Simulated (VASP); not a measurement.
# Co (P-3m1) in VASP: notebook

Runs on Co. Level: PBEsol. Tasks: single point.

Program: VASP 6.6.1. These are calculated values, not measurements. Logs are shortened: lines on timing, memory, paths and dates and some standing lists are left out, and cuts for length are marked.

### 1 The cell of the first run

It takes space group P-3m1 (No. 164, trigonal). The conventional cell has a = 2.363 Å, b = 2.363 Å, c = 4.502 Å, α = 90.00°, β = 90.00°, γ = 120.00°. Within 3.1 Å of Co (site symmetry 3m) lie 12 Co at 2.36 to 2.71 Å.

### 2 Single point, PBEsol, collinear spin, ferromagnetic start

INCAR

```
SYSTEM = Co
  ALGO = Normal
  EDIFF = 1E-6
  ENCUT = 600
  GGA = PS
  GGA_COMPAT = .False.
  ISIF = 2
  ISMEAR = -1
  ISPIN = 2
  LASPH = .True.
  LCHARG = .False.
  LMAXMIX = 4
  LORBIT = 11
  LREAL = .False.
  LWAVE = .False.
  MAGMOM = 2.5 2.5
  NBANDS = 20
  NELM = 200
  PREC = Accurate
  SIGMA = 0.15
```

KPOINTS

```
k-points
0
Gamma
  16 16 9
  0 0 0
```

POSCAR

```
Co
1.0
    2.3629967500      0.0000000000      0.0000000000
   -1.1814979000      2.0464149500      0.0000000000
    0.0000000000      0.0000000000      4.5022603878
Co
2
Direct
    0.6666666667      0.3333333333      0.2598610000
    0.3333333333      0.6666666667      0.7401390000
```

Potentials or basis: VASP PAW PBE potentials, release 64 (Co).

Run with:

```
cat potpaw_PBE.64/Co/POTCAR > POTCAR
mpirun -np 1 vasp_std > vasp.out
```

OUTCAR:

```text
SYSTEM = Co
   EDIFF = 1E-6
   ENCUT = 600
   GGA = PS
   ISIF = 2
   ISMEAR = -1
   ISPIN = 2
   LASPH = .True.
   LORBIT = 11
   LREAL = .False.
   NELM = 200
   PREC = Accurate

 ion  position               nearest neighbor table
   1  0.667  0.333  0.260-   2 2.56   2 2.56   2 2.56   2 2.71   2 2.71   2 2.71
   2  0.333  0.667  0.740-   1 2.56   1 2.56   1 2.56   1 2.71   1 2.71   1 2.71

  LATTYP: Found a hexagonal cell.
 ALAT       =     2.3629967500
 C/A-ratio  =     1.9053180618

  Lattice vectors:

 A1 = (   2.3629967500,   0.0000000000,   0.0000000000)
 A2 = (  -1.1814979000,   2.0464149500,   0.0000000000)
 A3 = (   0.0000000000,   0.0000000000,   4.5022603878)

Analysis of symmetry for initial positions (statically):
=====================================================================
 Subroutine PRICEL returns:
 Original cell was already a primitive cell.

 Routine SETGRP: Setting up the symmetry group for a
 hexagonal supercell.

 Subroutine GETGRP returns: Found 12 space group operations
 (whereof 12 operations were pure point group operations)
 out of a pool of 24 trial point group operations.

The static configuration has the point symmetry D_3d.

Analysis of symmetry for dynamics (positions and initial velocities):
=====================================================================
 Subroutine PRICEL returns:
 Original cell was already a primitive cell.

 Routine SETGRP: Setting up the symmetry group for a
 hexagonal supercell.

 Subroutine GETGRP returns: Found 12 space group operations
 (whereof 12 operations were pure point group operations)
 out of a pool of 24 trial point group operations.

The dynamic configuration has the point symmetry D_3d.

Analysis of structural, dynamic, and magnetic symmetry:
=====================================================================
 Subroutine PRICEL returns:
 Original cell was already a primitive cell.

 Routine SETGRP: Setting up the symmetry group for a
 hexagonal supercell.

 Subroutine GETGRP returns: Found 12 space group operations
 (whereof 12 operations were pure point group operations)
 out of a pool of 24 trial point group operations.

The overall configuration has the point symmetry D_3d.

 Subroutine INISYM returns: Found 12 space group operations
 (whereof 12 operations are pure point group operations),
 and found     1 'primitive' translations

----------------------------------------------------------------------------------------

                                     Primitive cell

  volume of cell :      21.7715

  direct lattice vectors                    reciprocal lattice vectors
     2.362996750  0.000000000  0.000000000     0.423191441  0.244329626  0.000000000
    -1.181497900  2.046414950  0.000000000     0.000000000  0.488659448  0.000000000
     0.000000000  0.000000000  4.502260388     0.000000000  0.000000000  0.222110654

  length of vectors
     2.362996750  2.362996283  4.502260388     0.488659352  0.488659448  0.222110654

  position of ions in fractional coordinates (direct lattice)
     0.666666667  0.333333333  0.259861000
     0.333333333  0.666666667  0.740139000

  ion indices of the primitive-cell ions
   primitive index   ion index
                 1           1
                 2           2

----------------------------------------------------------------------------------------

 KPOINTS: k-points

Automatic generation of k-mesh.
 Grid dimensions read from file:
 generate k-points for:   16   16    9

 Generating k-lattice:

  Cartesian coordinates                     Fractional coordinates (reciprocal lattice)
     0.026449465  0.015270602  0.000000000     0.062500000  0.000000000  0.000000000
     0.000000000  0.030541216  0.000000000     0.000000000  0.062500000  0.000000000
     0.000000000  0.000000000  0.024678962     0.000000000  0.000000000  0.111111111

  Length of vectors
     0.030541209  0.030541216  0.024678962

  Shift w.r.t. Gamma in fractional coordinates (k-lattice)
     0.000000000  0.000000000  0.000000000

 Subroutine IBZKPT returns following result:
 ===========================================

 Found    234 irreducible k-points:

 Following reciprocal coordinates:
            Coordinates               Weight
  0.000000  0.000000  0.000000      1.000000
  0.062500  0.000000  0.000000      6.000000
  0.125000  0.000000  0.000000      6.000000
  0.187500  0.000000  0.000000      6.000000
  0.250000  0.000000  0.000000      6.000000
  0.312500  0.000000  0.000000      6.000000
[... 16 lines left out ...]
  0.187500  0.187500  0.000000      6.000000
  0.250000  0.187500  0.000000     12.000000
 [... further k-points ...]
   k-points           NKPTS =    234   k-points in BZ     NKDIM =    234   number of bands    NBANDS=     20
   number of dos      NEDOS =    301   number of ions     NIONS =      2
   total plane-waves  NPLWV =  14400
   dimension x,y,z NGX =    20 NGY =   20 NGZ =   36
   dimension x,y,z NGXF=    40 NGYF=   40 NGZF=   72
   ions per type =               2
   NGX,Y,Z   is equivalent  to a cutoff of  14.07, 14.07, 13.29 a.u.
   NGXF,Y,Z  is equivalent  to a cutoff of  28.14, 28.14, 26.59 a.u.
 SYSTEM =  Co
   PREC   = accura    normal or accurate (medium, high low for compatibility)
   ISTART =      0    job   : 0-new  1-cont  2-samecut
   ICHARG =      2    charge: 1-file 2-atom 10-const
   ISPIN  =      2    spin polarized calculation?
   LNONCOLLINEAR =      F non collinear calculations
   LSORBIT =      F    spin-orbit coupling
   LASPH  =      T    aspherical Exc in radial PAW
   ENCUT  =  600.0 eV  44.10 Ry    6.64 a.u.   4.72  4.72  8.99*2*pi/ulx,y,z
   NELM   =    200;   NELMIN=  2; NELMDL= -5     # of ELM steps
   EDIFF  = 0.1E-05   stopping-criterion for ELM
   LREAL  =      F    real-space projection
   EDIFFG = 0.1E-04   stopping-criterion for IOM
   NSW    =      0    number of steps for IOM
   IBRION =     -1    ionic relax: 0-MD 1-quasi-New 2-CG
   NFREE  =      0    steps in history (QN), initial steepest desc. (CG)
   ISIF   =      2    stress and relaxation
   ISYM   =      2    0-nonsym 1-usesym 2-fastsym
   POTIM  = 0.5000    time-step for ionic-motion
   TEBEG  =    0.0;   TEEND  =   0.0 temperature during run
   PSTRESS=    0.0 pullay stress
   NELECT =      18.0000    total number of electrons
   NUPDOWN=      -1.0000    fix difference up-down
   EMIN   =  10.00;   EMAX   =-10.00  energy-range for DOS
   EFERMI =   0.00;   METHOD = LEGACY
   ISMEAR =    -1;   SIGMA  =   0.15  broadening in eV -4-tet -1-fermi 0-gaus
   EFERMI_NEDOS =   21; number of points for ismear=-14 and -15
   IALGO  =     38    algorithm
   IMIX   =      4    mixing-type and parameters
     AMIX     =   0.40;   BMIX     =  1.00
     AMIX_MAG =   1.60;   BMIX_MAG =  1.00
  volume/ion in A,a.u.               =      10.89        73.46
  Fermi-wavevector in a.u.,A,eV,Ry     =   1.536514  2.903590 32.121658  2.360875
  Thomas-Fermi vector in A             =   2.643152
   LORBIT       =     11    0 simple, 1 ext, 2 COOP (PROOUT), +10 PAW based schemes
   GGA     = PS    functional components
   LHFCALC =     F    Hartree Fock is set to
   AEXX    =    0.0000 exact exchange contribution
   IVDW    =     0    specifies the selected vdW correction
   LEPSILON=     F    determine dielectric tensor
   LRPA    =     F    only Hartree local field effects (RPA)
 spin polarized calculation
  energy-cutoff  :      600.00
  volume of cell :       21.77
 maximum number of plane-waves:       738
 NGX is ok and might be reduce to    20

 number of electron      18.0000002 magnetization       3.2290785

 Free energy of the ion-electron system (eV)
  ---------------------------------------------------
  ext. energy  EPLUGINS =         0.00000000
  ---------------------------------------------------
  free energy    TOTEN  =       -15.17708460 eV

  energy without entropy =      -14.99373718  energy(sigma->0) =      -15.08541089

 E-fermi :  10.1544     XC(G=0): -13.5348

 val. band max:       10.1489631150   @ k =   0.3125   0.0000   0.1111
 cond. band min:      10.1596727552   @ k =  -0.0625   0.3125   0.4444
 fundamental gap:      0.0107096403
 Fermi energy:        10.1544344565

 spin component 1

 k-point     1 :       0.0000    0.0000    0.0000
  band No.  band energies     occupation
      1       1.0701      1.00000
      2       4.5633      1.00000
      3       6.6660      1.00000
      4       7.5225      1.00000
      5       7.5225      1.00000
      6       7.6840      1.00000
[... 12 lines left out ...]
     19      38.2395      0.00000
     20      39.2840      0.00000
[... 507 lines left out ...]
 k-point    24 :       0.2500    0.1875    0.0000
  band No.  band energies     occupation
      1       5.3787      1.00000
      2       5.8196      1.00000
      3       6.1059      1.00000
      4       6.5545      1.00000
      5       7.1990      1.00000
      6       7.3356      1.00000
[... 12 lines left out ...]
     19      30.7368      0.00000
     20      36.7637      0.00000

 [... further k-points ...]

 spin component 2

 k-point     1 :       0.0000    0.0000    0.0000
  band No.  band energies     occupation
      1       1.1701      1.00000
      2       5.3669      1.00000
      3       8.0788      1.00000
      4       8.4561      0.99999
      5       9.0758      0.99925
      6       9.0758      0.99925
[... 12 lines left out ...]
     19      38.6468      0.00000
     20      39.6066      0.00000
[... 507 lines left out ...]
 k-point    24 :       0.2500    0.1875    0.0000
  band No.  band energies     occupation
      1       5.7954      1.00000
      2       7.0223      1.00000
      3       7.3335      1.00000
      4       7.7509      1.00000
      5       8.6914      0.99994
      6       8.8540      0.99983
[... 12 lines left out ...]
     19      31.1769      0.00000
     20      37.0354      0.00000

 [... further k-points ...]

------------------------ aborting loop because EDIFF is reached ----------------------------------------

  FORCE on cell =-STRESS in cart. coord.  units (eV):
  Direction    XX          YY          ZZ          XY          YZ          ZX
  --------------------------------------------------------------------------------------
  -------------------------------------------------------------------------------------
  Total        1.4998385      1.4998381     -4.2076137      0.0000003      0.0000000     -0.0000000
  in kB      110.3742168    110.3741883   -309.6413906      0.0000256      0.0000000     -0.0000000
  external PRESSURE =     -29.6309952 kB  Pullay stress =       0.0000000 kB

 VOLUME and BASIS-vectors are now :
 -----------------------------------------------------------------------------
  energy-cutoff  :      600.00
  volume of cell :       21.77
      direct lattice vectors                 reciprocal lattice vectors
     2.362996750  0.000000000  0.000000000     0.423191441  0.244329626  0.000000000
    -1.181497900  2.046414950  0.000000000     0.000000000  0.488659448  0.000000000
     0.000000000  0.000000000  4.502260388     0.000000000  0.000000000  0.222110654

 POSITION                                       TOTAL-FORCE (eV/Angst)
 -----------------------------------------------------------------------------------
      1.18150      0.68214      1.16996        -0.000000     -0.000000     -0.226475
      0.00000      1.36428      3.33230         0.000000      0.000000      0.226475
 -----------------------------------------------------------------------------------
    total drift:                               -0.000000      0.000000      0.000000

  FREE ENERGIE OF THE ION-ELECTRON SYSTEM (eV)
  ---------------------------------------------------
  free  energy   TOTEN  =       -15.1770846021 eV

  energy  without entropy=      -14.9937371757  energy(sigma->0) =      -15.08541089

 total charge

# of ion       s       p       d       tot
------------------------------------------
    1        0.502   0.534   7.275   8.311
    2        0.502   0.534   7.275   8.311
--------------------------------------------------
tot          1.004   1.068  14.550  16.621

 magnetization (x)

# of ion       s       p       d       tot
------------------------------------------
    1       -0.010  -0.042   1.673   1.621
    2       -0.010  -0.042   1.673   1.621
--------------------------------------------------
tot         -0.020  -0.084   3.347   3.242
```

Wall time 3.7 min (1 thread of Oxide Virtual Turin-like, shared host); peak memory 0.25 GiB.

Results:

| Quantity | Value |
| --- | --- |
| Free energy | -15.1771 eV |
| Pressure | -3.0 GPa |
| Largest force | 0.226 eV/Å |
| Net moment | 3.23 μB per cell |
| Site moments | Co +1.62 μB |
| Valence electrons inside the program's atomic spheres | Co 8.31 |

Forces on the atoms (eV/Å):
```
Co   0.000  0.000 -0.226
Co   0.000  0.000  0.226
```

Stress tensor (GPa, compression positive):
```
 11.04   0.00   0.00
  0.00  11.04   0.00
  0.00   0.00 -30.96
```

Caveat: the stress differs along the axes, from -31 to 11 GPa; the PAW data sets were made with another functional, which shifts forces and pressure a little.

### 3 Single point, PBEsol, collinear spin, ferromagnetic start

INCAR

```
SYSTEM = Co
ALGO = Normal
EDIFF = 1E-6
ENCUT = 600
GGA = PS
GGA_COMPAT = .FALSE.
ISIF = 2
ISMEAR = -1
ISPIN = 2
LASPH = .TRUE.
LCHARG = .TRUE.
LELF = .TRUE.
LMAXMIX = 4
LORBIT = 11
LREAL = .FALSE.
LVHAR = .TRUE.
LWAVE = .FALSE.
MAGMOM = 2.5 2.5
NBANDS = 20
NELM = 200
PREC = Accurate
SIGMA = 0.15
```

KPOINTS

```
k-points
0
G
  16 16 9
  0 0 0
```

POSCAR

```
Co
1.0
    2.4251808750      0.0000000000      0.0000000000
   -1.2125899500      2.1002679750      0.0000000000
    0.0000000000      0.0000000000      4.2743353057
Co
2
Direct
    0.6666666667      0.3333333333      0.2598610000
    0.3333333333      0.6666666667      0.7401390000
```

Potentials or basis: VASP PAW PBE potentials, release 64 (Co).

Run with:

```
cat potpaw_PBE.64/Co/POTCAR > POTCAR
mpirun -np 1 vasp_std > vasp.out
```

Run time: 3.7 min. Hardware: 1 thread of Oxide Virtual Turin-like, shared host; peak memory 0.25 GiB.

Results (log left out):

```yaml
Free_energy: -15.4028 eV
Pressure: -8.2 GPa
Largest_force: 0.340 eV/Å
Net_moment: 3.21 μB per cell
Site_moments: Co +1.61 μB
Valence_electrons_inside_the_program's_atomic_spheres: Co 8.28
```

Forces on the atoms (eV/Å):
```
Co   0.000  0.000 -0.340
Co   0.000  0.000  0.340
```

Stress tensor (GPa, compression positive):
```
 -0.92   0.00   0.00
  0.00  -0.92   0.00
  0.00   0.00 -22.65
```

Levels at points of the mesh, in eV from the Fermi level:
Spin up:
| k point | band 9 | band 10 | band 11 | band 12 | band 13 | band 14 |
| --- | --- | --- | --- | --- | --- | --- |
| (0.00, 0.00, 0.00) | -1.70 | -1.05 | -0.89 | -0.89 | 5.00 | 22.59 |
| (0.50, 0.00, 0.00) | -0.48 | -0.38 | 1.41 | 3.51 | 8.93 | 9.89 |
Spin down:
```csv
k point,band 3,band 4,band 5,band 6,band 7,band 8,band 9,band 10,band 11,band 12
"(0.00, 0.00, 0.00)",-1.58,-1.01,-1.01,-0.99,-0.76,-0.76,0.13,0.13,1.02,1.02
"(0.50, 0.00, 0.00)",-3.34,-1.52,-1.33,-0.94,-0.81,1.11,1.33,1.43,2.53,4.38
```

Caveat: the stress differs along the axes, from -23 to -1 GPa; the PAW data sets were made with another functional, which shifts forces and pressure a little.

[end of part 1 of 2]
